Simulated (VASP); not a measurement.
Write the native input for VASP 6.6.1 that does the following.

- Task: single point
- Functional: PBEsol
- Potentials or basis: VASP PAW PBE potentials, release 64 (Co, Si)
- Cutoff: 520 eV
- k mesh: 12 × 12 × 10
- Occupations: gaussian, width 0.15 eV
- Spin: no spin polarisation
- Dipole correction: no
- Further INCAR settings: ALGO = Fast; EDIFF = 1e-06; NBANDS = 26

The structure of CoSi2 lies in POSCAR:

```
CoSi2
1.0
    0.0000000000     -2.6562539695     -2.6562539695
   -2.6562539695      0.0000000000     -2.6562539695
    2.6562539695      2.6562539695     -5.3125079389
Co Si
2 4
Direct
   -0.0024159131      0.0024422579     -0.0006330309
    0.4975840869      0.5024422579      0.4993669691
    0.1225840869      0.1274422579      0.6243669691
    0.6225840869      0.6274422579      0.1243669691
    0.3725840869      0.3774422579      0.8743669691
    0.8870795653      0.8627887105      0.3781651545
```

This cell differs from its parent crystal: atom 6 moved 0.06 Å.

These files were run (other wordings do the same):

INCAR

```
SYSTEM = CoSi2
PREC = Accurate
ENCUT = 520
EDIFF = 1E-6
ISMEAR = 0
SIGMA = 0.15
LREAL = .False.
LASPH = .True.
NELM = 60
ALGO = Fast
ISIF = 2
LWAVE = .False.
LCHARG = .True.
GGA = PS
LELF = .True.
LVHAR = .True.
NBANDS = 26
```

KPOINTS

```
Automatic mesh
0
Gamma
  12 12 10
  0 0 0
```

Potentials or basis: VASP PAW PBE potentials, release 64 (Co, Si).

The run is started by

```bash
$ cat potpaw_PBE.64/Co/POTCAR potpaw_PBE.64/Si/POTCAR > POTCAR
$ mpirun -np 1 vasp_std > vasp.out
```

Results of the run:

```json
{
  "Pressure": "0.2 GPa",
  "Largest force": "0.631 eV/Å",
  "Band gap on the k mesh": "zero (bands 17 and 18 overlap by 3.51 eV)"
}
```

Caveat: the cell differs from its parent crystal (atom 6 moved 0.06 Å); the PAW data sets were made with another functional, which shifts forces and pressure a little; the run has no spin polarisation.

Wall time 38 min on 1 thread of Oxide Virtual Turin-like Processor (shared host), peak memory 1.1 GiB.
